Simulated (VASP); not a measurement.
# NaH (Pm-3m) in VASP: further runs

Runs on NaH. Level: PBE. Tasks: single point.

All numbers are computed with VASP 6.6.1; they aren't measurements. Logs are shortened: lines on timing, memory, paths and dates and some standing lists are left out, and cuts for length are marked.

## Step 1: The cell of the first run

It takes space group Pm-3m (No. 221, cubic). The conventional cell has a = 3.090 Å, b = 3.090 Å, c = 3.090 Å, α = 90.00°, β = 90.00°, γ = 90.00°. Within 3.5 Å of Na (site symmetry m-3m) lie 8 H at 2.68 Å and 6 Na at 3.09 Å. H (site symmetry m-3m) has 8 Na at 2.68 Å and 6 H at 3.09 Å within 3.5 Å.

## Step 2: Single point, PBE (Cs replaced by Na, lengths x 0.830, strained)

INCAR reads:

```
  PREC = Accurate
  ENCUT = 500
  EDIFF = 1E-6
  ISMEAR = 0
  SIGMA = 0.1
  LREAL = F
  LASPH = T
  NELM = 120
  ALGO = Normal
  ISIF = 2
  LWAVE = F
  LCHARG = T
  GGA = PE
  LELF = T
  LVHAR = T
  NBANDS = 11
  GGA_COMPAT = F
```

KPOINTS reads:

```
Automatic mesh
0
Gamma
  6 6 6
```

POSCAR reads:

```
NaH
1.0
    3.0897821273      0.0000000000      0.0000000000
    0.0000000000      3.0897821273      0.0000000000
    0.0000000000      0.0000000000      3.0897821273
Na H
1 1
Direct
    0.0000000000      0.0000000000      0.0000000000
    0.5000000000      0.5000000000      0.5000000000
```

Potentials or basis: VASP PAW PBE potentials, release 64 (Na_pv, H).

Run with:

```console
$ cat potpaw_PBE.64/Na_pv/POTCAR potpaw_PBE.64/H/POTCAR > POTCAR
$ mpirun -np 1 vasp_std > vasp.out
```

OUTCAR:

```text
PREC = Accurate
   ENCUT = 500
   EDIFF = 1E-6
   ISMEAR = 0
   LREAL = F
   LASPH = T
   NELM = 120
   ISIF = 2
   GGA = PE

 ion  position               nearest neighbor table
   1  0.000  0.000  0.000-
   2  0.500  0.500  0.500-

  LATTYP: Found a simple cubic cell.
 ALAT       =     3.0897821273

  Lattice vectors:

 A1 = (   3.0897821273,   0.0000000000,   0.0000000000)
 A2 = (   0.0000000000,   3.0897821273,   0.0000000000)
 A3 = (   0.0000000000,   0.0000000000,   3.0897821273)

Analysis of symmetry for initial positions (statically):
=====================================================================
 Subroutine PRICEL returns:
 Original cell was already a primitive cell.

 Routine SETGRP: Setting up the symmetry group for a
 simple cubic supercell.

 Subroutine GETGRP returns: Found 48 space group operations
 (whereof 48 operations were pure point group operations)
 out of a pool of 48 trial point group operations.

The static configuration has the point symmetry O_h .

Analysis of symmetry for dynamics (positions and initial velocities):
=====================================================================
 Subroutine PRICEL returns:
 Original cell was already a primitive cell.

 Routine SETGRP: Setting up the symmetry group for a
 simple cubic supercell.

 Subroutine GETGRP returns: Found 48 space group operations
 (whereof 48 operations were pure point group operations)
 out of a pool of 48 trial point group operations.

The dynamic configuration has the point symmetry O_h .

 Subroutine INISYM returns: Found 48 space group operations
 (whereof 48 operations are pure point group operations),
 and found     1 'primitive' translations

----------------------------------------------------------------------------------------

                                     Primitive cell

  volume of cell :      29.4974

  direct lattice vectors                    reciprocal lattice vectors
     3.089782127  0.000000000  0.000000000     0.323647416  0.000000000  0.000000000
     0.000000000  3.089782127  0.000000000     0.000000000  0.323647416  0.000000000
     0.000000000  0.000000000  3.089782127     0.000000000  0.000000000  0.323647416

  length of vectors
     3.089782127  3.089782127  3.089782127     0.323647416  0.323647416  0.323647416

  position of ions in fractional coordinates (direct lattice)
     0.000000000  0.000000000  0.000000000
     0.500000000  0.500000000  0.500000000

  ion indices of the primitive-cell ions
   primitive index   ion index
                 1           1
                 2           2

----------------------------------------------------------------------------------------

 KPOINTS: Automatic mesh

Automatic generation of k-mesh.
 Grid dimensions read from file:
 generate k-points for:    6    6    6

 Generating k-lattice:

  Cartesian coordinates                     Fractional coordinates (reciprocal lattice)
     0.053941236  0.000000000  0.000000000     0.166666667  0.000000000  0.000000000
     0.000000000  0.053941236  0.000000000     0.000000000  0.166666667  0.000000000
     0.000000000  0.000000000  0.053941236     0.000000000  0.000000000  0.166666667

  Length of vectors
     0.053941236  0.053941236  0.053941236

  Shift w.r.t. Gamma in fractional coordinates (k-lattice)
     0.000000000  0.000000000  0.000000000

 Subroutine IBZKPT returns following result:
 ===========================================

 Found     20 irreducible k-points:

 Following reciprocal coordinates:
            Coordinates               Weight
  0.000000  0.000000  0.000000      1.000000
  0.166667  0.000000  0.000000      6.000000
  0.333333  0.000000  0.000000      6.000000
  0.500000  0.000000  0.000000      3.000000
  0.166667  0.166667  0.000000     12.000000
  0.333333  0.166667  0.000000     24.000000
[... 12 lines left out ...]
  0.500000  0.500000  0.333333      6.000000
  0.500000  0.500000  0.500000      1.000000
   k-points           NKPTS =     20   k-points in BZ     NKDIM =     20   number of bands    NBANDS=     11
   number of dos      NEDOS =    301   number of ions     NIONS =      2
   total plane-waves  NPLWV =  13824
   dimension x,y,z NGX =    24 NGY =   24 NGZ =   24
   dimension x,y,z NGXF=    48 NGYF=   48 NGZF=   48
   ions per type =               1   1
   NGX,Y,Z   is equivalent  to a cutoff of  12.91, 12.91, 12.91 a.u.
   NGXF,Y,Z  is equivalent  to a cutoff of  25.83, 25.83, 25.83 a.u.
 SYSTEM =  unknown system
   PREC   = accura    normal or accurate (medium, high low for compatibility)
   ISTART =      0    job   : 0-new  1-cont  2-samecut
   ICHARG =      2    charge: 1-file 2-atom 10-const
   ISPIN  =      1    spin polarized calculation?
   LNONCOLLINEAR =      F non collinear calculations
   LSORBIT =      F    spin-orbit coupling
   LASPH  =      T    aspherical Exc in radial PAW
   ENCUT  =  500.0 eV  36.75 Ry    6.06 a.u.   5.63  5.63  5.63*2*pi/ulx,y,z
   NELM   =    120;   NELMIN=  2; NELMDL= -5     # of ELM steps
   EDIFF  = 0.1E-05   stopping-criterion for ELM
   LREAL  =      F    real-space projection
   EDIFFG = 0.1E-04   stopping-criterion for IOM
   NSW    =      0    number of steps for IOM
   IBRION =     -1    ionic relax: 0-MD 1-quasi-New 2-CG
   NFREE  =      0    steps in history (QN), initial steepest desc. (CG)
   ISIF   =      2    stress and relaxation
   ISYM   =      2    0-nonsym 1-usesym 2-fastsym
   POTIM  = 0.5000    time-step for ionic-motion
   TEBEG  =    0.0;   TEEND  =   0.0 temperature during run
   PSTRESS=    0.0 pullay stress
   NELECT =       8.0000    total number of electrons
   NUPDOWN=      -1.0000    fix difference up-down
   EMIN   =  10.00;   EMAX   =-10.00  energy-range for DOS
   EFERMI =   0.00;   METHOD = LEGACY
   ISMEAR =     0;   SIGMA  =   0.10  broadening in eV -4-tet -1-fermi 0-gaus
   EFERMI_NEDOS =   21; number of points for ismear=-14 and -15
   IALGO  =     38    algorithm
   IMIX   =      4    mixing-type and parameters
     AMIX     =   0.40;   BMIX     =  1.00
     AMIX_MAG =   1.60;   BMIX_MAG =  1.00
  volume/ion in A,a.u.               =      14.75        99.53
  Fermi-wavevector in a.u.,A,eV,Ry     =   1.059685  2.002515 15.278434  1.122933
  Thomas-Fermi vector in A             =   2.195040
   LORBIT       =      0    0 simple, 1 ext, 2 COOP (PROOUT), +10 PAW based schemes
   GGA     = PE    functional components
   LHFCALC =     F    Hartree Fock is set to
   AEXX    =    0.0000 exact exchange contribution
   IVDW    =     0    specifies the selected vdW correction
   LEPSILON=     F    determine dielectric tensor
   LRPA    =     F    only Hartree local field effects (RPA)
 non-spin polarized calculation
 Gauss-broadening in eV      SIGMA  =   0.10
  energy-cutoff  :      500.00
  volume of cell :       29.50
 maximum number of plane-waves:       768
 NGX is ok and might be reduce to    24
   NGX = 11   NGY = 11   NGZ = 11

 number of electron       8.0000019 magnetization

 Free energy of the ion-electron system (eV)
  ---------------------------------------------------
  ext. energy  EPLUGINS =         0.00000000
  ---------------------------------------------------
  free energy    TOTEN  =        -4.74330870 eV

  energy without entropy =       -4.74330870  energy(sigma->0) =       -4.74330870

 E-fermi :   1.1508     XC(G=0):  -7.7059

 val. band max:        0.6455796893   @ k =   0.5000   0.5000   0.5000
 cond. band min:       1.6756062090   @ k =   0.5000   0.0000   0.0000
 fundamental gap:      1.0300265197
 Fermi energy:         1.1507815089

 k-point     1 :       0.0000    0.0000    0.0000
  band No.  band energies     occupation
      1     -23.9051      2.00000
      2     -23.9051      2.00000
      3     -23.9051      2.00000
      4      -4.6577      2.00000
      5       8.2634      0.00000
      6      11.0857      0.00000
      7      11.0857      0.00000
      8      12.2480      0.00000
      9      12.2480      0.00000
     10      12.2480      0.00000
     11      24.5375      0.00000

 k-point     2 :       0.1667    0.0000    0.0000
  band No.  band energies     occupation
      1     -23.9346      2.00000
      2     -23.9025      2.00000
      3     -23.9025      2.00000
      4      -4.2706      2.00000
      5       6.4098      0.00000
      6       9.7279      0.00000
      7      11.5042      0.00000
      8      12.5697      0.00000
      9      12.5697      0.00000
     10      16.3906      0.00000
     11      21.6956      0.00000

 k-point     3 :       0.3333    0.0000    0.0000
  band No.  band energies     occupation
      1     -23.9930      2.00000
      2     -23.8974      2.00000
      3     -23.8974      2.00000
      4      -3.2313      2.00000
      5       3.2691      0.00000
      6      10.1594      0.00000
      7      12.7207      0.00000
      8      13.4792      0.00000
      9      13.4792      0.00000
     10      18.3984      0.00000
     11      18.6069      0.00000

 k-point     4 :       0.5000    0.0000    0.0000
  band No.  band energies     occupation
      1     -24.0220      2.00000
      2     -23.8948      2.00000
      3     -23.8948      2.00000
      4      -2.3845      2.00000
      5       1.6756      0.00000
      6      10.4908      0.00000
      7      14.0416      0.00000
      8      14.3277      0.00000
      9      14.3277      0.00000
     10      16.2084      0.00000
     11      17.0149      0.00000
[... 183 lines left out ...]
 k-point    18 :       0.5000    0.3333    0.3333
  band No.  band energies     occupation
      1     -23.9962      2.00000
      2     -23.9676      2.00000
      3     -23.9650      2.00000
      4      -0.3307      2.00000
      5       4.9569      0.00000
      6       6.8483      0.00000
      7       8.2278      0.00000
      8       9.6880      0.00000
      9      10.9506      0.00000
     10      12.8244      0.00000
     11      17.3596      0.00000

 k-point    19 :       0.5000    0.5000    0.3333
  band No.  band energies     occupation
      1     -23.9922      2.00000
      2     -23.9922      2.00000
      3     -23.9628      2.00000
      4       0.1693      2.00000
      5       6.1419      0.00000
      6       6.1419      0.00000
      7       8.3020      0.00000
      8       8.6231      0.00000
      9      11.0647      0.00000
     10      11.0647      0.00000
     11      16.0445      0.00000

 k-point    20 :       0.5000    0.5000    0.5000
  band No.  band energies     occupation
      1     -23.9883      2.00000
      2     -23.9883      2.00000
      3     -23.9883      2.00000
      4       0.6456      2.00000
      5       7.3607      0.00000
      6       7.3607      0.00000
      7       7.3607      0.00000
      8       9.0386      0.00000
      9       9.0386      0.00000
     10       9.0386      0.00000
     11      14.6981      0.00000

------------------------ aborting loop because EDIFF is reached ----------------------------------------

  FORCE on cell =-STRESS in cart. coord.  units (eV):
  Direction    XX          YY          ZZ          XY          YZ          ZX
  --------------------------------------------------------------------------------------
  -------------------------------------------------------------------------------------
  Total       -0.4477958     -0.4477958     -0.4477958      0.0000000      0.0000000      0.0000000
  in kB      -24.3224345    -24.3224345    -24.3224345      0.0000000      0.0000000      0.0000000
  external PRESSURE =     -24.3224345 kB  Pullay stress =       0.0000000 kB

 VOLUME and BASIS-vectors are now :
 -----------------------------------------------------------------------------
  energy-cutoff  :      500.00
  volume of cell :       29.50
      direct lattice vectors                 reciprocal lattice vectors
     3.089782127  0.000000000  0.000000000     0.323647416  0.000000000  0.000000000
     0.000000000  3.089782127  0.000000000     0.000000000  0.323647416  0.000000000
     0.000000000  0.000000000  3.089782127     0.000000000  0.000000000  0.323647416

 POSITION                                       TOTAL-FORCE (eV/Angst)
 -----------------------------------------------------------------------------------
      0.00000      0.00000      0.00000         0.000000      0.000000      0.000000
      1.54489      1.54489      1.54489         0.000000      0.000000      0.000000
 -----------------------------------------------------------------------------------
    total drift:                                0.000000      0.000000      0.000000

  FREE ENERGIE OF THE ION-ELECTRON SYSTEM (eV)
  ---------------------------------------------------
  free  energy   TOTEN  =        -4.7433086961 eV

  energy  without entropy=       -4.7433086961  energy(sigma->0) =       -4.74330870
```

Run time: 6 s. Hardware: 1 thread of Intel Xeon Platinum 8259CL at 2.50GHz (Skylake/Cascade Lake), shared host; peak memory 0.13 GiB.

Results:

| Property | Result |
| --- | --- |
| Free energy | -4.7433 eV |
| Pressure | -2.4 GPa |
| Band gap on the k mesh | 1.03 eV (least direct gap 4.06 eV) |

Caveat: the cell differs from its parent crystal (Cs replaced by Na, lengths x 0.830, strained). A k mesh can miss the band edges.

## Step 3: Single point, PBE (Cs replaced by Na, lengths x 0.830, strained)

INCAR reads:

```
SYSTEM = NaH
PREC = Accurate
ENCUT = 500
EDIFF = 1E-6
ISMEAR = 0
SIGMA = 0.1
LREAL = .FALSE.
LASPH = .TRUE.
NELM = 120
ALGO = Normal
ISIF = 2
LWAVE = .FALSE.
LCHARG = .FALSE.
GGA = PE
NBANDS = 11
GGA_COMPAT = .FALSE.
```

KPOINTS reads:

```
Automatic mesh
0
G
  6 6 6
  0 0 0
```

POSCAR reads:

```
NaH
1.0
    3.3014752800      0.0000000000      0.0000000000
    0.0000000000      3.3014752800      0.0000000000
    0.0000000000      0.0000000000      3.3014752800
Na H
1 1
Direct
    0.0000000000      0.0000000000      0.0000000000
    0.5000000000      0.5000000000      0.5000000000
```

Potentials or basis: VASP PAW PBE potentials, release 64 (Na_pv, H).

Run with:

```console
$ cat potpaw_PBE.64/Na_pv/POTCAR potpaw_PBE.64/H/POTCAR > POTCAR
$ mpirun -np 1 vasp_std > vasp.out
```

OUTCAR:

```text
SYSTEM = NaH
   PREC = Accurate
   ENCUT = 500
   EDIFF = 1E-6
   ISMEAR = 0
   LREAL = .FALSE.
   LASPH = .TRUE.
   NELM = 120
   ISIF = 2
   GGA = PE

 ion  position               nearest neighbor table
   1  0.000  0.000  0.000-
   2  0.500  0.500  0.500-

  LATTYP: Found a simple cubic cell.
 ALAT       =     3.3014752800

  Lattice vectors:

 A1 = (   3.3014752800,   0.0000000000,   0.0000000000)
 A2 = (   0.0000000000,   3.3014752800,   0.0000000000)
[... 457 lines left out ...]

------------------------ aborting loop because EDIFF is reached ----------------------------------------

  FORCE on cell =-STRESS in cart. coord.  units (eV):
  Direction    XX          YY          ZZ          XY          YZ          ZX
  --------------------------------------------------------------------------------------
  -------------------------------------------------------------------------------------
  Total       -0.9731893     -0.9731893     -0.9731893      0.0000000      0.0000000     -0.0000000
  in kB      -43.3295102    -43.3295102    -43.3295102      0.0000000      0.0000000     -0.0000000
  external PRESSURE =     -43.3295102 kB  Pullay stress =       0.0000000 kB

 VOLUME and BASIS-vectors are now :
 -----------------------------------------------------------------------------
  energy-cutoff  :      500.00
  volume of cell :       35.99
      direct lattice vectors                 reciprocal lattice vectors
     3.301475280  0.000000000  0.000000000     0.302894892  0.000000000  0.000000000
     0.000000000  3.301475280  0.000000000     0.000000000  0.302894892  0.000000000
     0.000000000  0.000000000  3.301475280     0.000000000  0.000000000  0.302894892

 POSITION                                       TOTAL-FORCE (eV/Angst)
 -----------------------------------------------------------------------------------
      0.00000      0.00000      0.00000         0.000000      0.000000      0.000000
      1.65074      1.65074      1.65074         0.000000      0.000000      0.000000
 -----------------------------------------------------------------------------------
    total drift:                                0.000000      0.000000      0.000000

  FREE ENERGIE OF THE ION-ELECTRON SYSTEM (eV)
  ---------------------------------------------------
  free  energy   TOTEN  =        -4.6026011816 eV

  energy  without entropy=       -4.6026011816  energy(sigma->0) =       -4.60260118
```

Run time: 5.6 s. Hardware: 1 thread of Intel Xeon Platinum 8259CL at 2.50GHz (Skylake/Cascade Lake), shared host; peak memory 0.13 GiB.

Results:

```yaml
Free_energy: -4.6026 eV
Pressure: -4.3 GPa
Band_gap_on_the_k_mesh: 1.03 eV (least direct gap 3.55 eV)
```

Levels at points of the mesh, in eV from the valence-band top:
| k point | band 2 | band 3 | band 4 | band 5 | band 6 | band 7 |
| --- | --- | --- | --- | --- | --- | --- |
| (0.00, 0.00, 0.00) | -24.62 | -24.62 | -4.48 | 6.29 | 9.69 | 9.69 |
| (0.50, 0.00, 0.00) | -24.62 | -24.62 | -2.52 | 1.03 | 8.48 | 12.26 |
| (0.50, 0.50, 0.00) | -24.68 | -24.61 | -1.18 | 3.82 | 3.82 | 5.36 |
| (0.50, 0.50, 0.50) | -24.67 | -24.67 | 0.00 | 6.43 | 6.43 | 6.43 |

Caveat: the cell differs from its parent crystal (Cs replaced by Na, lengths x 0.830, strained); the cell stands under tension. A k mesh can miss the band edges.

(Continued in part 2 of 2.)
